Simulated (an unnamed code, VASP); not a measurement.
Sc2InSb3: VASP beside the unnamed code

File INCAR:

```
PREC = Accurate
ENCUT = 600
EDIFF = 1E-7
ISMEAR = 0
SIGMA = 0.2
LREAL = False
LASPH = True
NELM = 60
ALGO = Normal
ISIF = 3
LWAVE = False
LCHARG = False
GGA = PE
IBRION = 2
NSW = 36
EDIFFG = -0.08
```

The input KPOINTS:

```
Automatic mesh
0
Gamma
  3 3 4
```

The input POSCAR:

```
Sc2InSb3
1.0
    3.3145108900     -5.7221401400      0.0000000000
    3.3145108900      5.7221401400      0.0000000000
   -0.0234061900      0.0000000000      3.8315972300
Sc In Sb
2 1 3
Direct
    0.6639999900      0.3360000100      0.0000000000
    0.3360000100      0.6639999900      0.0000000000
    0.0000000000      0.0000000000      0.0000000000
    0.5000000000      0.5000000000      0.5000000000
    0.0000000000      0.5000000000      0.5000000000
    0.5000000000      0.0000000000      0.5000000000
```

Input for the unnamed code:

```yaml
crystal:
  lattice:
    - [3.31451089, -5.72214014, 0.0]
    - [3.31451089, 5.72214014, 0.0]
    - [-0.02340619, 0.0, 3.83159723]
  atoms:
    - { symbol: Sc, position: [0.66399999, 0.33600001, 0.0] }
    - { symbol: Sc, position: [0.33600001, 0.66399999, 0.0] }
    - { symbol: In, position: [0.0, 0.0, 0.0] }
    - { symbol: Sb, position: [0.5, 0.5, 0.5] }
    - { symbol: Sb, position: [0.0, 0.5, 0.5] }
    - { symbol: Sb, position: [0.5, 0.0, 0.5] }
basis:
  ecutwfc: 420
kpoints:
  mp_grid: { grid: [3, 3, 4] }
hamiltonian:
  xc: pbe
scf:
  occupations: { method: gaussian, width: 0.2 }
  lower_state_search: "off"
output:
  forces: true
  stress: true
  eigenvalues: true
relax:
  adjacent_minimum: "off"
  f_tol: 0.08
  max_steps: 16
  cell: { stress_tol: 0.8 }
```

Change from the starting cell: species swapped into the ErB2Rh3 type (C2/m, No. 12).

Alike in both runs: task relaxation of cell and atoms; functional PBE; k mesh 3 × 3 × 4; occupations gaussian, width 0.2 eV; no spin polarisation.

|  | VASP | unnamed code |
| --- | --- | --- |
| version | VASP 6.6.1 | unnamed code |
| potentials or method | VASP PAW PBE potentials, release 64 (Sc_sv, In_d, Sb) | scalar-relativistic, plane waves, PAW |
| plane-wave cutoff (eV) | 600 | 420 |
| valence electrons in the cell | 50 | 80 |

|  | VASP | unnamed code | unnamed code less VASP |
| --- | --- | --- | --- |
| gap on the k mesh at the Fermi level, each at its own relaxed structure (eV) | none | none | - |
| relaxed volume (Å³/atom) | 28.41 | 28.29 | -0.115 |
| relaxed length of the cell vector where the two differ most in proportion (Å) | 4.346 | 4.305 | -0.0412 |

A gap of «none» marks a metal or a gap that the smearing closes. VASP's potentials hold 50 valence electrons a cell and the unnamed code's 80, so a difference there can come from the potentials and not from the codes.

The k mesh is coarse, so the values compare programs but aren't converged. Spin-orbit coupling is off throughout. Noted on VASP's run: the volume moved by over 15 %.

Cost of the runs:

- unnamed code: 40 s of wall time on 1 thread of an Arm Neoverse V2, started by `dft run input.yaml --threads 1 --pin off --max-ram 2560MiB --backend cpu --events-out ev --progress --plain --runs-dir out`.

Each run was timed once on a shared host, so it is rough. The unnamed code's time covers its whole relaxation, of 5 steps. The unnamed code was a development build.
